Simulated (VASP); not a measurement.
# ZrSi3O8 (Pmm2) in VASP: notebook

The runs below take ZrSi3O8 through single point, with PBE, PBEsol.

Everything below comes from runs of VASP 6.6.1. Logs are shortened: lines on timing, memory, paths and dates and some standing lists are left out, and cuts for length are marked.

## Step 1: The cell of the first run

It takes space group Pmm2 (No. 25, orthorhombic). Conventional cell: a = 3.470 Å, b = 5.814 Å, c = 5.746 Å, α = 90.00°, β = 90.00°, γ = 90.00°. Si (site symmetry mm2) has 6 O at 1.64 to 2.04 Å within 2.2 Å. Within 2.2 Å of Si (site symmetry m) lie 6 O at 1.66 to 2.15 Å. O (site symmetry m) has 1 Si at 1.64 Å and 1 Zr at 1.89 Å within 2.2 Å. Within 2.2 Å of O (site symmetry mm2) lie 2 Si at 1.66 Å. Within 2.5 Å of O (site symmetry mm2) lie 4 Si at 1.80 to 2.15 Å and 5 O at 2.43 to 2.44 Å. Within 2.5 Å of O (site symmetry m) lie 3 Si at 1.83 to 2.04 Å and 1 Zr at 2.41 Å and 4 O at 2.44 to 2.46 Å. Within 2.4 Å of O (site symmetry mm2) lie 2 Si at 1.76 Å and 1 O at 2.33 Å. O (site symmetry mm2) has 2 Si at 2.01 Å and 2 Zr at 2.02 Å and 5 O at 2.33 to 2.46 Å within 2.7 Å.

## Step 2: Single point, PBE

The input, INCAR:

```
PREC = Accurate ; ENCUT = 520
EDIFF = 1E-7 ; ISMEAR = -1
SIGMA = 0.02 ; LREAL = F
LASPH = T ; NELM = 80
ALGO = Normal ; ISIF = 2
LWAVE = F ; LCHARG = F
GGA = PE ; NBANDS = 48
```

The input, KPOINTS:

```
Automatic mesh
0
Gamma
  8 4 4
```

The input, POSCAR:

```
ZrSi3O8
1.0
    3.4697056145      0.0000000000      0.0000000000
    0.0000000000      5.8136580963      0.0000000000
    0.0000000000      0.0000000000      5.7462915970
Si O Zr
3 8 1
Direct
    0.5000000000      0.0000000000      0.5788989758
    0.0000000000      0.7525721270     -0.0581193697
    0.0000000000      0.2474278730     -0.0581193697
    0.5000000000      0.7945894254      0.3838237643
    0.0000000000      0.0000000000      0.0856392582
    0.0000000000      0.0000000000      0.6629770882
    0.5000000000      0.7656605816      0.8430552461
    0.5000000000      0.2054105746      0.3838237643
    0.0000000000      0.5000000000      0.1093533914
    0.0000000000      0.5000000000      0.7036117875
    0.5000000000      0.2343394184      0.8430552461
    0.5000000000      0.5000000000      0.5220002179
```

Potentials or basis: VASP PAW PBE potentials, release 64 (Si, O, Zr_sv).

On the command line:

```
$ cat potpaw_PBE.64/Si/POTCAR potpaw_PBE.64/O/POTCAR potpaw_PBE.64/Zr_sv/POTCAR > POTCAR
$ mpirun -np 1 vasp_std > vasp.out
```

OUTCAR:

```text
PREC = Accurate
   ENCUT = 520
   EDIFF = 1E-7
   ISMEAR = -1
   LREAL = F
   LASPH = T
   NELM = 80
   ISIF = 2
   GGA = PE

 ion  position               nearest neighbor table
   1  0.500  0.000  0.579-   4 1.64   8 1.64   6 1.80   6 1.80  11 2.04   7 2.04  12 2.93  12 2.93
                             2 3.07   2 3.07   3 3.07   3 3.07
   2  0.000  0.753  0.942-   5 1.66   9 1.76   7 1.83   7 1.83  10 2.01   6 2.15   3 2.88   3 2.94
                             1 3.07   1 3.07  12 3.31  12 3.31
   3  0.000  0.247  0.942-   5 1.66   9 1.76  11 1.83  11 1.83  10 2.01   6 2.15   2 2.88   2 2.94
                             1 3.07   1 3.07  12 3.31  12 3.31
   4  0.500  0.795  0.384-   1 1.64  12 1.89
   5  0.000  0.000  0.086-   2 1.66   3 1.66
   6  0.000  0.000  0.663-   1 1.80   1 1.80   3 2.15   2 2.15
   7  0.500  0.766  0.843-   2 1.83   2 1.83   1 2.04  12 2.41
   8  0.500  0.205  0.384-   1 1.64  12 1.89
   9  0.000  0.500  0.109-   2 1.76   3 1.76
  10  0.000  0.500  0.704-   2 2.01   3 2.01  12 2.02  12 2.02
  11  0.500  0.234  0.843-   3 1.83   3 1.83   1 2.04  12 2.41
  12  0.500  0.500  0.522-   4 1.89   8 1.89  10 2.02  10 2.02  11 2.41   7 2.41   1 2.93   1 2.93
                             3 3.31   2 3.31   3 3.31   2 3.31

  LATTYP: Found a simple orthorhombic cell.
 ALAT       =     3.4697056145
 B/A-ratio  =     1.6561323165
 C/A-ratio  =     1.6755479404

  Lattice vectors:

 A1 = (  -3.4697056145,   0.0000000000,   0.0000000000)
 A2 = (   0.0000000000,   0.0000000000,   5.7462915970)
 A3 = (   0.0000000000,   5.8136580963,   0.0000000000)

Analysis of symmetry for initial positions (statically):
=====================================================================
 Subroutine PRICEL returns:
 Original cell was already a primitive cell.

 Routine SETGRP: Setting up the symmetry group for a
 simple orthorhombic supercell.

 Subroutine GETGRP returns: Found  4 space group operations
 (whereof  4 operations were pure point group operations)
 out of a pool of  8 trial point group operations.

The static configuration has the point symmetry C_2v.

Analysis of symmetry for dynamics (positions and initial velocities):
=====================================================================
 Subroutine PRICEL returns:
 Original cell was already a primitive cell.

 Routine SETGRP: Setting up the symmetry group for a
 simple orthorhombic supercell.

 Subroutine GETGRP returns: Found  4 space group operations
[... 133 lines left out ...]
   PSTRESS=    0.0 pullay stress
   NELECT =      72.0000    total number of electrons
   NUPDOWN=      -1.0000    fix difference up-down
   EMIN   =  10.00;   EMAX   =-10.00  energy-range for DOS
   EFERMI =   0.00;   METHOD = LEGACY
   ISMEAR =    -1;   SIGMA  =   0.02  broadening in eV -4-tet -1-fermi 0-gaus
   EFERMI_NEDOS =   21; number of points for ismear=-14 and -15
   IALGO  =     38    algorithm
   IMIX   =      4    mixing-type and parameters
     AMIX     =   0.40;   BMIX     =  1.00
     AMIX_MAG =   1.60;   BMIX_MAG =  1.00
  volume/ion in A,a.u.               =       9.66        65.18
  Fermi-wavevector in a.u.,A,eV,Ry     =   1.396826  2.639619 26.546650  1.951124
  Thomas-Fermi vector in A             =   2.520142
   LORBIT       =      0    0 simple, 1 ext, 2 COOP (PROOUT), +10 PAW based schemes
   GGA     = PE    functional components
   LHFCALC =     F    Hartree Fock is set to
   AEXX    =    0.0000 exact exchange contribution
   IVDW    =     0    specifies the selected vdW correction
   LEPSILON=     F    determine dielectric tensor
   LRPA    =     F    only Hartree local field effects (RPA)
 non-spin polarized calculation
  energy-cutoff  :      520.00
  volume of cell :      115.91
 maximum number of plane-waves:      3144
 NGX is ok and might be reduce to    28
   NGX = 13   NGY = 21   NGZ = 21

 number of electron      71.9999986 magnetization

 Free energy of the ion-electron system (eV)
  ---------------------------------------------------
  ext. energy  EPLUGINS =         0.00000000
  ---------------------------------------------------
  free energy    TOTEN  =       -94.26826639 eV

  energy without entropy =      -94.26826639  energy(sigma->0) =      -94.26826639

 E-fermi :   6.3984     XC(G=0): -11.3611

 val. band max:        5.8269229514   @ k =   0.5000   0.0000   0.5000
 cond. band min:       9.5251015076   @ k =   0.0000   0.0000   0.0000
 fundamental gap:      3.6981785562
 Fermi energy:         6.3983610815

 k-point     1 :       0.0000    0.0000    0.0000
  band No.  band energies     occupation
      1     -41.3573      2.00000
      2     -20.1189      2.00000
      3     -19.8570      2.00000
      4     -19.5254      2.00000
      5     -14.9313      2.00000
      6     -13.0424      2.00000
[... 1213 lines left out ...]
     47      16.2490      0.00000
     48      16.8049      0.00000

 [... further k-points ...]

------------------------ aborting loop because EDIFF is reached ----------------------------------------

  FORCE on cell =-STRESS in cart. coord.  units (eV):
  Direction    XX          YY          ZZ          XY          YZ          ZX
  --------------------------------------------------------------------------------------
  -------------------------------------------------------------------------------------
  Total        5.0987793      5.8512051      4.9474258      0.0000000      0.0000000      0.0000000
  in kB       70.4769373     80.8772042     68.3848815      0.0000000      0.0000000      0.0000000
  external PRESSURE =      73.2463410 kB  Pullay stress =       0.0000000 kB

 VOLUME and BASIS-vectors are now :
 -----------------------------------------------------------------------------
  energy-cutoff  :      520.00
  volume of cell :      115.91
      direct lattice vectors                 reciprocal lattice vectors
     3.469705615  0.000000000  0.000000000     0.288208889  0.000000000  0.000000000
     0.000000000  5.813658096  0.000000000     0.000000000  0.172008739  0.000000000
     0.000000000  0.000000000  5.746291597     0.000000000  0.000000000  0.174025279

 POSITION                                       TOTAL-FORCE (eV/Angst)
 -----------------------------------------------------------------------------------
      1.73485      0.00000      3.32652        -0.000000      0.000000      0.352352
      0.00000      4.37520      5.41232        -0.000000     -0.076264     -0.106697
      0.00000      1.43846      5.41232        -0.000000      0.076264     -0.106697
      1.73485      4.61947      2.20556         0.000000     -0.117914     -0.457318
      0.00000      0.00000      0.49211        -0.000000      0.000000      0.474141
      0.00000      0.00000      3.80966        -0.000000      0.000000      0.002394
      1.73485      4.45129      4.84444        -0.000000     -0.029799     -0.026673
      1.73485      1.19419      2.20556         0.000000      0.117914     -0.457318
      0.00000      2.90683      0.62838        -0.000000      0.000000      0.334895
      0.00000      2.90683      4.04316        -0.000000      0.000000     -0.057527
      1.73485      1.36237      4.84444        -0.000000      0.029799     -0.026673
      1.73485      2.90683      2.99957        -0.000000      0.000000      0.075119
 -----------------------------------------------------------------------------------
    total drift:                                0.000000      0.000000      0.000477

  FREE ENERGIE OF THE ION-ELECTRON SYSTEM (eV)
  ---------------------------------------------------
  free  energy   TOTEN  =       -94.2682663944 eV

  energy  without entropy=      -94.2682663944  energy(sigma->0) =      -94.26826639
```

stdout:

```text
POSCAR found type information on POSCAR SiO Zr
 POSCAR found :  3 types and      12 ions
 scaLAPACK will be used
 LDA part: xc-table for (Slater+PW92), standard interpolation
 POSCAR, INCAR and KPOINTS ok, starting setup
 FFT: planning ... GRIDC
 FFT: planning ... GRID_SOFT
 FFT: planning ... GRID
 WAVECAR not read
 entering main loop
```

Run time: 13 min. Hardware: 1 thread of AMD EPYC 7R13, shared host; peak memory 0.33 GiB.

What came out:

```yaml
Free_energy: -94.2683 eV
Pressure: 7.3 GPa
Largest_force: 0.474 eV/Å
Band_gap_on_the_k_mesh: 3.70 eV (least direct gap 3.79 eV)
```

Forces in eV/Å, atoms in the order of the input:
```
Si   0.000  0.000  0.352
Si   0.000 -0.076 -0.107
Si   0.000  0.076 -0.107
O    0.000 -0.118 -0.457
O    0.000  0.000  0.474
O    0.000  0.000  0.002
O    0.000 -0.030 -0.027
O    0.000  0.118 -0.457
O    0.000  0.000  0.335
O    0.000  0.000 -0.058
O    0.000  0.030 -0.027
Zr   0.000  0.000  0.075
```

Caveat: the cell stands under pressure. A k mesh can miss the band edges.

## Step 3: Single point, PBEsol

This run uses another cell than the first one, of 9.71 Å³/atom.

The input, INCAR:

```
SYSTEM = ZrSi3O8
PREC = Accurate
ENCUT = 520
EDIFF = 1E-6
ISMEAR = -1
SIGMA = 0.02
LREAL = .False.
LASPH = .True.
NELM = 100
ALGO = Normal
ISIF = 2
LWAVE = .False.
LCHARG = .False.
GGA = PS
NBANDS = 48
```

The input, KPOINTS:

```
regular mesh
0
Gamma
  6 4 4
  0 0 0
```

The input, POSCAR:

```
ZrSi3O8
1.0
    3.5172992925      0.0000000000      0.0000000000
    0.0000000000      5.7757234847      0.0000000000
    0.0000000000      0.0000000000      5.7351665059
Si O Zr
3 8 1
Direct
    0.0000000000      0.0000000000      0.0838693374
    0.5000000000      0.2466713576      0.4386113763
    0.5000000000      0.7533286424      0.4386113763
    0.5000000000      0.0000000000      0.5894624464
    0.5000000000      0.0000000000      0.1674929704
    0.0000000000      0.2330128918      0.3400185780
    0.0000000000      0.2052215392      0.8835549889
    0.5000000000      0.5000000000      0.6083598704
    0.5000000000      0.5000000000      0.2022045806
    0.0000000000      0.7669871082      0.3400185780
    0.0000000000      0.7947784608      0.8835549889
    0.0000000000      0.5000000000      0.0242409085
```

Potentials or basis: VASP PAW PBE potentials, release 64 (Si, O, Zr_sv).

On the command line:

```
$ cat potpaw_PBE.64/Si/POTCAR potpaw_PBE.64/O/POTCAR potpaw_PBE.64/Zr_sv/POTCAR > POTCAR
$ mpirun -np 1 vasp_std > vasp.out
```

OUTCAR:

```text
SYSTEM = ZrSi3O8
   PREC = Accurate
   ENCUT = 520
   EDIFF = 1E-6
   ISMEAR = -1
   LREAL = .False.
   LASPH = .True.
   NELM = 100
   ISIF = 2
   GGA = PS

 ion  position               nearest neighbor table
   1  0.000  0.000  0.084-   7 1.65  11 1.65   5 1.82   5 1.82   6 1.99  10 1.99  12 2.91  12 2.91
                             2 3.04   2 3.04   3 3.04   3 3.04
   2  0.500  0.247  0.439-   4 1.67   8 1.76   6 1.85   6 1.85   9 1.99   5 2.11   3 2.85   3 2.93
                             1 3.04   1 3.04  12 3.30  12 3.30
   3  0.500  0.753  0.439-   4 1.67   8 1.76  10 1.85  10 1.85   9 1.99   5 2.11   2 2.85   2 2.93
                             1 3.04   1 3.04  12 3.30  12 3.30
   4  0.500  0.000  0.589-   2 1.67   3 1.67
   5  0.500  0.000  0.167-   1 1.82   1 1.82   3 2.11   2 2.11
   6  0.000  0.233  0.340-   2 1.85   2 1.85   1 1.99  12 2.38
   7  0.000  0.205  0.884-   1 1.65  12 1.88
   8  0.500  0.500  0.608-   2 1.76   3 1.76
   9  0.500  0.500  0.202-   2 1.99   3 1.99  12 2.03  12 2.03
  10  0.000  0.767  0.340-   3 1.85   3 1.85   1 1.99  12 2.38
  11  0.000  0.795  0.884-   1 1.65  12 1.88
[... 1439 lines left out ...]
 [... further k-points ...]

------------------------ aborting loop because EDIFF is reached ----------------------------------------

  FORCE on cell =-STRESS in cart. coord.  units (eV):
  Direction    XX          YY          ZZ          XY          YZ          ZX
  --------------------------------------------------------------------------------------
  -------------------------------------------------------------------------------------
  Total        0.2829705      1.0939974      0.3350703      0.0000000      0.0000000      0.0000000
  in kB        3.8912578     15.0440625      4.6077064      0.0000000      0.0000000      0.0000000
  external PRESSURE =       7.8476755 kB  Pullay stress =       0.0000000 kB

 VOLUME and BASIS-vectors are now :
 -----------------------------------------------------------------------------
  energy-cutoff  :      520.00
  volume of cell :      116.51
      direct lattice vectors                 reciprocal lattice vectors
     3.517299293  0.000000000  0.000000000     0.284309044  0.000000000  0.000000000
     0.000000000  5.775723485  0.000000000     0.000000000  0.173138483  0.000000000
     0.000000000  0.000000000  5.735166506     0.000000000  0.000000000  0.174362854

 POSITION                                       TOTAL-FORCE (eV/Angst)
 -----------------------------------------------------------------------------------
      0.00000      0.00000      0.48100        -0.000000     -0.000000      0.088603
      1.75865      1.42471      2.51551         0.000000      0.044491      0.010132
      1.75865      4.35102      2.51551         0.000000     -0.044491      0.010132
      1.75865      0.00000      3.38067        -0.000000     -0.000000      0.068466
      1.75865      0.00000      0.96060        -0.000000     -0.000000      0.003397
      0.00000      1.34582      1.95006         0.000000     -0.006869     -0.008370
      0.00000      1.18530      5.06733        -0.000000     -0.005738     -0.114074
      1.75865      2.88786      3.48905        -0.000000     -0.000000      0.037879
      1.75865      2.88786      1.15968        -0.000000     -0.000000      0.036079
      0.00000      4.42991      1.95006         0.000000      0.006869     -0.008370
      0.00000      4.59042      5.06733        -0.000000      0.005738     -0.114074
      0.00000      2.88786      0.13903        -0.000000     -0.000000     -0.009800
 -----------------------------------------------------------------------------------
    total drift:                                0.000000      0.000000     -0.000192

  FREE ENERGIE OF THE ION-ELECTRON SYSTEM (eV)
  ---------------------------------------------------
  free  energy   TOTEN  =       -99.3195089709 eV

  energy  without entropy=      -99.3195089709  energy(sigma->0) =      -99.31950897
```

OSZICAR:

```text
N       E                     dE             d eps       ncg     rms          rms(c)
DAV:   1     0.477898929671E+03    0.47790E+03   -0.39810E+04  3456   0.147E+03
DAV:   2    -0.776400616155E+02   -0.55554E+03   -0.54044E+03  4160   0.359E+02
DAV:   3    -0.110353021881E+03   -0.32713E+02   -0.32534E+02  4904   0.857E+01
DAV:   4    -0.111488252693E+03   -0.11352E+01   -0.11330E+01  5200   0.124E+01
DAV:   5    -0.111513213632E+03   -0.24961E-01   -0.24960E-01  4536   0.160E+00    0.408E+01
DAV:   6    -0.993554632457E+02    0.12158E+02   -0.46098E+01  4008   0.371E+01    0.165E+01
DAV:   7    -0.993746614634E+02   -0.19198E-01   -0.29528E+00  4616   0.847E+00    0.104E+01
DAV:   8    -0.993268872036E+02    0.47774E-01   -0.40044E-01  4184   0.368E+00    0.158E+00
DAV:   9    -0.993187265915E+02    0.81606E-02   -0.86914E-02  4296   0.189E+00    0.780E-01
DAV:  10    -0.993193498299E+02   -0.62324E-03   -0.13954E-02  4072   0.673E-01    0.485E-01
DAV:  11    -0.993194361206E+02   -0.86291E-04   -0.18470E-03  4488   0.304E-01    0.140E-01
DAV:  12    -0.993195058025E+02   -0.69682E-04   -0.32753E-04  4216   0.101E-01    0.426E-02
DAV:  13    -0.993195086755E+02   -0.28730E-05   -0.60032E-05  4224   0.503E-02    0.181E-02
DAV:  14    -0.993195088962E+02   -0.22066E-06   -0.10231E-05  4528   0.236E-02    0.657E-03
DAV:  15    -0.993195089709E+02   -0.74703E-07   -0.38082E-06  3712   0.110E-02
   1 F= -.99319509E+02 E0= -.99319509E+02  d E =-.231239E-12
```

stdout:

```text
POSCAR found type information on POSCAR SiO Zr
 POSCAR found :  3 types and      12 ions
 scaLAPACK will be used
 -----------------------------------------------------------------------------
|                                                                             |
|                                                                             |
|     You enforced a specific xc type in the INCAR file but a different       |
|     I HOPE YOU KNOW WHAT YOU ARE DOING!                                     |
|                                                                             |
 -----------------------------------------------------------------------------

 LDA part: xc-table for (Slater+PW92), standard interpolation
 POSCAR, INCAR and KPOINTS ok, starting setup
 FFT: planning ... GRIDC
 FFT: planning ... GRID_SOFT
 FFT: planning ... GRID
 WAVECAR not read
 entering main loop
```

Wall time 4.6 min (1 thread of AMD EPYC 7R43 (Zen 3), shared host); peak memory 0.29 GiB.

What came out:

| Property | Result |
| --- | --- |
| Free energy | -99.3195 eV |
| Pressure | 0.8 GPa |
| Largest force | 0.114 eV/Å |
| Band gap on the k mesh | 3.62 eV |

Forces in eV/Å, atoms in the order of the input:
```
Si   0.000  0.000  0.089
Si   0.000  0.044  0.010
Si   0.000 -0.044  0.010
O    0.000  0.000  0.068
O    0.000  0.000  0.003
O    0.000 -0.007 -0.008
O    0.000 -0.006 -0.114
O    0.000  0.000  0.038
O    0.000  0.000  0.036
O    0.000  0.007 -0.008
O    0.000  0.006 -0.114
Zr   0.000  0.000 -0.010
```

Stress tensor (GPa, compression positive):
```
0.39 0.00 0.00
0.00 1.50 0.00
0.00 0.00 0.46
```

Levels at points of the mesh, in eV from the valence-band top:
```
           k point  band 32  band 33  band 34  band 35  band 36  band 37  band 38  band 39  band 40  band 41
(0.00, 0.00, 0.00)    -1.20    -0.87    -0.53    -0.31     0.00     3.62     4.60     5.59     5.67     6.29
(0.50, 0.00, 0.00)    -1.15    -1.04    -0.85    -0.55    -0.05     4.53     5.15     5.63     6.33     7.11
(0.00, 0.50, 0.00)    -1.35    -1.03    -0.82    -0.68    -0.07     4.90     5.41     5.98     6.02     6.40
(0.50, 0.50, 0.00)    -1.45    -0.93    -0.85    -0.79    -0.24     4.71     5.20     5.42     7.14     8.23
(0.00, 0.00, 0.50)    -1.41    -1.04    -0.87    -0.42    -0.06     4.14     5.29     5.69     6.04     6.50
(0.50, 0.00, 0.50)    -1.44    -1.28    -0.15    -0.04    -0.03     4.90     5.07     5.58     6.29     7.88
(0.00, 0.50, 0.50)    -1.49    -1.16    -0.66    -0.66    -0.65     4.92     5.37     6.06     6.36     6.75
(0.50, 0.50, 0.50)    -1.12    -0.96    -0.62    -0.31    -0.10     4.99     5.28     5.36     7.33     8.39
```

Caveat: the PAW data sets were made with another functional, which shifts forces and pressure a little.
